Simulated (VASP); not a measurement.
A run of VASP 6.6.1 is set up as follows.

INCAR

```
ALGO = Normal ; EDIFF = 1E-7
EDIFFG = -0.05 ; ENCUT = 500
GGA = PE ; GGA_COMPAT = F
IBRION = 2 ; ISIF = 3
ISMEAR = 0 ; LASPH = T
LCHARG = F ; LREAL = F
LWAVE = F ; NELM = 120
NELMIN = 4 ; NSW = 100
PREC = Accurate ; SIGMA = 0.1
```

The input KPOINTS:

```
k-points
0
Gamma
  8 8 8
```

The input POSCAR:

```
Au
1.0
   -1.6198059006      1.6198059006      1.6198059006
    1.6198059006     -1.6198059006      1.6198059006
    1.6198059006      1.6198059006     -1.6198059006
Au
1
Direct
    0.0000000000      0.0000000000      0.0000000000
```

Potentials or basis: VASP PAW PBE potentials, release 64 (Au).

Run with:

```console
$ cat potpaw_PBE.64/Au/POTCAR > POTCAR
$ mpirun -np 1 vasp_std > vasp.out
```

**Question.** Predict the band gap on the k mesh.

**Answer.** Zero (an odd number of electrons rules out a gap without spin polarisation).

**Question.** What does it give for the relaxed volume?

**Answer.** 18.00 Å³/atom.

Final structure:
```
CELL_PARAMETERS angstrom
-1.65106 1.65106 1.65106
1.65106 -1.65106 1.65106
1.65106 1.65106 -1.65106
ATOMIC_POSITIONS crystal
Au 0.00000 0.00000 0.00000
```

Caveat: spin-orbit coupling is left out, which moves the levels of the heavy elements.

The PBE cell relaxation behind this took 15 s on one MPI rank of Intel Xeon 8481C. The host was shared, so the time is rough.
